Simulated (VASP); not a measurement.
# NaRh (Cmmm) in VASP: notebook

NaRh is run at these levels: PBE; tasks: single point, relaxation of cell and atoms.

All numbers are computed with VASP 6.6.1; they aren't measurements. Logs are shortened: lines on timing, memory, paths and dates and some standing lists are left out, and cuts for length are marked.

### Step 1. The cell of the first run

It takes space group Cmmm (No. 65, orthorhombic). Conventional cell: a = 2.818 Å, b = 4.676 Å, c = 5.037 Å, α = 90.00°, β = 90.00°, γ = 90.00°. Na (site symmetry mmm) has 6 Na at 2.73 to 2.82 Å and 8 Rh at 2.89 to 3.44 Å within 3.6 Å. Within 3.6 Å of Rh (site symmetry mmm) lie 6 Rh at 2.73 to 2.82 Å and 8 Na at 2.89 to 3.44 Å.

### Step 2. Single point, PBE, collinear spin, ferromagnetic start

Contents of INCAR:

```
SYSTEM = NaRh
  PREC = Accurate
  ENCUT = 500
  EDIFF = 1E-6
  ISMEAR = 0
  SIGMA = 0.1
  LREAL = .FALSE.
  LASPH = .TRUE.
  NELM = 200
  ALGO = Normal
  ISIF = 2
  LWAVE = .FALSE.
  LCHARG = .TRUE.
  ISPIN = 2
  MAGMOM = 0 1
  LORBIT = 11
  LMAXMIX = 4
  GGA = PE
  LELF = .TRUE.
  LVHAR = .TRUE.
  NBANDS = 22
  GGA_COMPAT = .FALSE.
```

Contents of KPOINTS:

```
Automatic mesh
0
G
  8 8 4
  0 0 0
```

Contents of POSCAR:

```
NaRh
1.0
    1.4090436752     -2.3381002647      0.0000000000
    1.4090436752      2.3381002647      0.0000000000
    0.0000000000      0.0000000000      5.0370035938
Na Rh
1 1
Direct
    0.5000000000      0.5000000000      0.5000000000
    0.0000000000      0.0000000000      0.0000000000
```

Potentials or basis: VASP PAW PBE potentials, release 64 (Na_pv, Rh_pv).

Run with:

```bash
> cat potpaw_PBE.64/Na_pv/POTCAR potpaw_PBE.64/Rh_pv/POTCAR > POTCAR
> mpirun -np 1 vasp_std > vasp.out
```

OUTCAR:

```text
SYSTEM = NaRh
   PREC = Accurate
   ENCUT = 500
   EDIFF = 1E-6
   ISMEAR = 0
   LREAL = .FALSE.
   LASPH = .TRUE.
   NELM = 200
   ISIF = 2
   ISPIN = 2
   LORBIT = 11
   GGA = PE

 ion  position               nearest neighbor table
   1  0.500  0.500  0.500-   2 2.89   2 2.89   2 2.89   2 2.89
   2  0.000  0.000  0.000-   1 2.89   1 2.89   1 2.89   1 2.89

  LATTYP: Found a base centered orthorhombic cell.
 ALAT       =     2.8180873504
 B/A-ratio  =     1.6593525849
 C/A-ratio  =     1.7873837704

  Lattice vectors:

 A1 = (   1.4090436752,  -2.3381002647,   0.0000000000)
 A2 = (   1.4090436752,   2.3381002647,   0.0000000000)
 A3 = (   0.0000000000,   0.0000000000,   5.0370035938)

Analysis of symmetry for initial positions (statically):
=====================================================================
 Subroutine PRICEL returns:
 Original cell was already a primitive cell.

 Routine SETGRP: Setting up the symmetry group for a
 base centered orthorhombic supercell.

 Subroutine GETGRP returns: Found  8 space group operations
 (whereof  8 operations were pure point group operations)
 out of a pool of  8 trial point group operations.

The static configuration has the point symmetry D_2h.

Analysis of symmetry for dynamics (positions and initial velocities):
=====================================================================
 Subroutine PRICEL returns:
 Original cell was already a primitive cell.

 Routine SETGRP: Setting up the symmetry group for a
 base centered orthorhombic supercell.

 Subroutine GETGRP returns: Found  8 space group operations
 (whereof  8 operations were pure point group operations)
 out of a pool of  8 trial point group operations.

The dynamic configuration has the point symmetry D_2h.

Analysis of structural, dynamic, and magnetic symmetry:
=====================================================================
 Subroutine PRICEL returns:
 Original cell was already a primitive cell.

 Routine SETGRP: Setting up the symmetry group for a
 base centered orthorhombic supercell.

 Subroutine GETGRP returns: Found  8 space group operations
 (whereof  8 operations were pure point group operations)
 out of a pool of  8 trial point group operations.

The overall configuration has the point symmetry D_2h.

 Subroutine INISYM returns: Found  8 space group operations
 (whereof  8 operations are pure point group operations),
 and found     1 'primitive' translations

----------------------------------------------------------------------------------------

                                     Primitive cell

  volume of cell :      33.1887

  direct lattice vectors                    reciprocal lattice vectors
     1.409043675 -2.338100265  0.000000000     0.354850605 -0.213848827  0.000000000
     1.409043675  2.338100265  0.000000000     0.354850605  0.213848827  0.000000000
     0.000000000  0.000000000  5.037003594     0.000000000  0.000000000  0.198530730

  length of vectors
     2.729856576  2.729856576  5.037003594     0.414306979  0.414306979  0.198530730

  position of ions in fractional coordinates (direct lattice)
     0.500000000  0.500000000  0.500000000
     0.000000000  0.000000000  0.000000000

  ion indices of the primitive-cell ions
   primitive index   ion index
                 1           1
                 2           2

----------------------------------------------------------------------------------------

 KPOINTS: Automatic mesh

Automatic generation of k-mesh.
 Grid dimensions read from file:
 generate k-points for:    8    8    4

 Generating k-lattice:

  Cartesian coordinates                     Fractional coordinates (reciprocal lattice)
     0.044356326 -0.026731103  0.000000000     0.125000000  0.000000000  0.000000000
     0.044356326  0.026731103  0.000000000     0.000000000  0.125000000  0.000000000
     0.000000000  0.000000000  0.049632682     0.000000000  0.000000000  0.250000000

  Length of vectors
     0.051788372  0.051788372  0.049632682

  Shift w.r.t. Gamma in fractional coordinates (k-lattice)
     0.000000000  0.000000000  0.000000000

 Subroutine IBZKPT returns following result:
 ===========================================

 Found     63 irreducible k-points:

 Following reciprocal coordinates:
            Coordinates               Weight
  0.000000  0.000000  0.000000      1.000000
  0.125000  0.000000  0.000000      4.000000
  0.250000  0.000000  0.000000      4.000000
  0.375000  0.000000  0.000000      4.000000
  0.500000  0.000000  0.000000      2.000000
  0.125000  0.125000  0.000000      2.000000
[... 16 lines left out ...]
  0.125000  0.000000  0.250000      8.000000
  0.250000  0.000000  0.250000      8.000000
 [... further k-points ...]
   k-points           NKPTS =     63   k-points in BZ     NKDIM =     63   number of bands    NBANDS=     22
   number of dos      NEDOS =    301   number of ions     NIONS =      2
   total plane-waves  NPLWV =  16000
   dimension x,y,z NGX =    20 NGY =   20 NGZ =   40
   dimension x,y,z NGXF=    40 NGYF=   40 NGZF=   80
   ions per type =               1   1
   NGX,Y,Z   is equivalent  to a cutoff of  12.18, 12.18, 13.20 a.u.
   NGXF,Y,Z  is equivalent  to a cutoff of  24.36, 24.36, 26.40 a.u.
 SYSTEM =  NaRh
   PREC   = accura    normal or accurate (medium, high low for compatibility)
   ISTART =      0    job   : 0-new  1-cont  2-samecut
   ICHARG =      2    charge: 1-file 2-atom 10-const
   ISPIN  =      2    spin polarized calculation?
   LNONCOLLINEAR =      F non collinear calculations
   LSORBIT =      F    spin-orbit coupling
   LASPH  =      T    aspherical Exc in radial PAW
   ENCUT  =  500.0 eV  36.75 Ry    6.06 a.u.   4.98  4.98  9.18*2*pi/ulx,y,z
   NELM   =    200;   NELMIN=  2; NELMDL= -5     # of ELM steps
   EDIFF  = 0.1E-05   stopping-criterion for ELM
   LREAL  =      F    real-space projection
   EDIFFG = 0.1E-04   stopping-criterion for IOM
   NSW    =      0    number of steps for IOM
   IBRION =     -1    ionic relax: 0-MD 1-quasi-New 2-CG
   NFREE  =      0    steps in history (QN), initial steepest desc. (CG)
   ISIF   =      2    stress and relaxation
   ISYM   =      2    0-nonsym 1-usesym 2-fastsym
   POTIM  = 0.5000    time-step for ionic-motion
   TEBEG  =    0.0;   TEEND  =   0.0 temperature during run
   PSTRESS=    0.0 pullay stress
   NELECT =      22.0000    total number of electrons
   NUPDOWN=      -1.0000    fix difference up-down
   EMIN   =  10.00;   EMAX   =-10.00  energy-range for DOS
   EFERMI =   0.00;   METHOD = LEGACY
   ISMEAR =     0;   SIGMA  =   0.10  broadening in eV -4-tet -1-fermi 0-gaus
   EFERMI_NEDOS =   21; number of points for ismear=-14 and -15
   IALGO  =     38    algorithm
   IMIX   =      4    mixing-type and parameters
     AMIX     =   0.40;   BMIX     =  1.00
     AMIX_MAG =   1.60;   BMIX_MAG =  1.00
  volume/ion in A,a.u.               =      16.59       111.98
  Fermi-wavevector in a.u.,A,eV,Ry     =   1.427422  2.697437 27.722335  2.037534
  Thomas-Fermi vector in A             =   2.547593
   LORBIT       =     11    0 simple, 1 ext, 2 COOP (PROOUT), +10 PAW based schemes
   GGA     = PE    functional components
   LHFCALC =     F    Hartree Fock is set to
   AEXX    =    0.0000 exact exchange contribution
   IVDW    =     0    specifies the selected vdW correction
   LEPSILON=     F    determine dielectric tensor
   LRPA    =     F    only Hartree local field effects (RPA)
 spin polarized calculation
 Gauss-broadening in eV      SIGMA  =   0.10
  energy-cutoff  :      500.00
  volume of cell :       33.19
 maximum number of plane-waves:       860
   NGX =  9   NGY =  9   NGZ = 19

 number of electron      22.0000004 magnetization       0.1997989

 Free energy of the ion-electron system (eV)
  ---------------------------------------------------
  ext. energy  EPLUGINS =         0.00000000
  ---------------------------------------------------
  free energy    TOTEN  =        -7.92539602 eV

  energy without entropy =       -7.91489361  energy(sigma->0) =       -7.92014482

 E-fermi :   5.7332     XC(G=0): -10.8661

 val. band max:        5.7221332953   @ k =   0.1250   0.0000   0.5000
 cond. band min:       5.7420207750   @ k =  -0.2500   0.1250   0.5000
 fundamental gap:      0.0198874796
 Fermi energy:         5.7332378601

 spin component 1

 k-point     1 :       0.0000    0.0000    0.0000
  band No.  band energies     occupation
      1     -39.8340      1.00000
      2     -39.8221      1.00000
      3     -39.7968      1.00000
      4     -18.5006      1.00000
      5     -18.4620      1.00000
      6     -18.4456      1.00000
[... 14 lines left out ...]
     21      27.1580      0.00000
     22      27.4760      0.00000
[... 552 lines left out ...]
  band No.  band energies     occupation
      1     -40.0191      1.00000
      2     -39.8567      1.00000
      3     -39.8058      1.00000
      4     -18.6788      1.00000
      5     -18.4921      1.00000
      6     -18.4640      1.00000
[... 14 lines left out ...]
     21      25.9678      0.00000
     22      27.4743      0.00000

 [... further k-points ...]

 spin component 2

 k-point     1 :       0.0000    0.0000    0.0000
  band No.  band energies     occupation
      1     -39.6807      1.00000
      2     -39.6514      1.00000
      3     -39.6295      1.00000
      4     -18.5040      1.00000
      5     -18.4641      1.00000
      6     -18.4479      1.00000
[... 14 lines left out ...]
     21      27.2088      0.00000
     22      27.7272      0.00000
[... 552 lines left out ...]
  band No.  band energies     occupation
      1     -39.8767      1.00000
      2     -39.7138      1.00000
      3     -39.6011      1.00000
      4     -18.6813      1.00000
      5     -18.4944      1.00000
      6     -18.4673      1.00000
[... 14 lines left out ...]
     21      25.9954      0.00000
     22      27.7242      0.00000

 [... further k-points ...]

------------------------ aborting loop because EDIFF is reached ----------------------------------------

  FORCE on cell =-STRESS in cart. coord.  units (eV):
  Direction    XX          YY          ZZ          XY          YZ          ZX
  --------------------------------------------------------------------------------------
  -------------------------------------------------------------------------------------
  Total        0.2587433     -0.0100360      0.0445334      0.0000000      0.0000000      0.0000000
  in kB       12.4907875     -0.4844869      2.1498442      0.0000000      0.0000000      0.0000000
  external PRESSURE =       4.7187149 kB  Pullay stress =       0.0000000 kB

 VOLUME and BASIS-vectors are now :
 -----------------------------------------------------------------------------
  energy-cutoff  :      500.00
  volume of cell :       33.19
      direct lattice vectors                 reciprocal lattice vectors
     1.409043675 -2.338100265  0.000000000     0.354850605 -0.213848827  0.000000000
     1.409043675  2.338100265  0.000000000     0.354850605  0.213848827  0.000000000
     0.000000000  0.000000000  5.037003594     0.000000000  0.000000000  0.198530730

 POSITION                                       TOTAL-FORCE (eV/Angst)
 -----------------------------------------------------------------------------------
      1.40904      0.00000      2.51850         0.000000      0.000000      0.000000
      0.00000      0.00000      0.00000         0.000000      0.000000      0.000000
 -----------------------------------------------------------------------------------
    total drift:                                0.000000      0.000000      0.000000

  FREE ENERGIE OF THE ION-ELECTRON SYSTEM (eV)
  ---------------------------------------------------
  free  energy   TOTEN  =        -7.9253960248 eV

  energy  without entropy=       -7.9148936136  energy(sigma->0) =       -7.92014482

 total charge

# of ion       s       p       d       tot
------------------------------------------
    1        0.125   6.010   0.000   6.135
    2        0.393   6.166   7.128  13.686
--------------------------------------------------
tot          0.517  12.176   7.128  19.821

 magnetization (x)

# of ion       s       p       d       tot
------------------------------------------
    1       -0.002  -0.001   0.000  -0.003
    2        0.000  -0.000   0.209   0.209
--------------------------------------------------
tot         -0.002  -0.002   0.209   0.206
```

It took 81 s on 1 thread of Intel Xeon (Emerald Rapids), shared host; peak memory 0.2 GiB.

Results:

| Quantity | Value |
| --- | --- |
| Free energy | -7.9254 eV |
| Pressure | 0.5 GPa |
| Net moment | 0.20 μB per cell |
| Site moments | Na -0.00; Rh +0.21 μB |
| Valence electrons inside the program's atomic spheres | Na 6.13; Rh 13.69 |

Stress tensor (GPa, compression positive):
```
 1.25  0.00  0.00
 0.00 -0.05  0.00
 0.00  0.00  0.21
```

Caveat: a moment this small can come from the mesh or the smearing.

### Step 3. Relaxation of cell and atoms, PBE

Contents of INCAR:

```
SYSTEM = NaRh
  ALGO = Fast
  EDIFF = 1E-7
  EDIFFG = -0.01
  ENCUT = 600
  GGA = PE
  IBRION = 2
  ISIF = 3
  ISMEAR = 0
  LASPH = .True.
  LCHARG = .False.
  LREAL = .False.
  LWAVE = .False.
  NELM = 60
  NSW = 100
  PREC = Accurate
  SIGMA = 0.1
```

Contents of KPOINTS:

```
k-points
0
Gamma
  22 22 12
  0 0 0
```

POSCAR is that of step 2.

Potentials or basis: VASP PAW PBE potentials, release 64 (Na_pv, Rh_pv).

Run with:

```bash
> cat potpaw_PBE.64/Na_pv/POTCAR potpaw_PBE.64/Rh_pv/POTCAR > POTCAR
> mpirun -np 1 vasp_std > vasp.out
```

Run time: 26 min. Hardware: 1 thread of Oxide Virtual Turin-like, shared host; peak memory 0.62 GiB.

The run converged. Its results:

```
Free energy                           : -7.9373 eV
Relaxed volume                        : 16.64 Å³/atom
Relaxed cell                          : a = 2.732 Å, b = 2.732 Å, c = 5.036 Å, α = 90.00°, β = 90.00°, γ = 117.69°
Space group after relaxing (to 0.1 Å) : Cmmm (No. 65)
Energy gained by relaxing             : 0.1 meV/atom
Ionic steps                           : 5
Pressure after relaxing               : 0.0 GPa
Band gap on the k mesh                : zero (bands 11 and 12 overlap by 1.60 eV)
```

The path:
```csv
step,energy change (eV),largest force (eV/Å),pressure (GPa),volume (Å³)
1,0.0000,0.0000,0.23,33.19
2,-0.0001,0.0000,-0.08,33.30
3,-0.0001,0.0000,-0.04,33.29
4,-0.0001,0.0000,-0.09,33.30
5,-0.0001,0.0000,-0.04,33.28
```

Final structure:
```cif
data_structure
_symmetry_space_group_name_H-M 'P 1'
_symmetry_Int_Tables_number 1
_cell_length_a 2.7319
_cell_length_b 2.7319
_cell_length_c 5.0361
_cell_angle_alpha 90.000
_cell_angle_beta 90.000
_cell_angle_gamma 117.686
_cell_volume 33.28
loop_
_atom_site_label
_atom_site_type_symbol
_atom_site_fract_x
_atom_site_fract_y
_atom_site_fract_z
_atom_site_occupancy
Na1 Na 0.50000 0.50000 0.50000 1
Rh1 Rh 0.00000 0.00000 0.00000 1
```

Levels at points of the mesh, in eV from the Fermi level:
```tsv
k point	band 7	band 8	band 9	band 10	band 11	band 12	band 13	band 14	band 15
(0.00, 0.00, 0.00)	-5.55	-3.31	-2.06	-1.42	0.13	0.28	0.79	4.00	17.00
(0.50, 0.00, 0.00)	-4.05	-2.86	-1.26	-0.26	1.16	1.56	4.49	5.92	8.12
(0.50, 0.50, 0.00)	-4.05	-2.95	-1.06	-0.56	1.32	1.61	5.75	7.59	7.65
(0.00, 0.00, 0.50)	-4.95	-2.73	-2.15	-2.05	-1.41	0.14	0.27	7.86	12.24
(0.50, 0.00, 0.50)	-4.04	-3.07	-0.94	-0.29	1.16	2.36	2.89	6.41	6.58
(0.50, 0.50, 0.50)	-4.02	-3.05	-0.65	-0.55	1.32	2.44	4.35	5.44	7.58
```
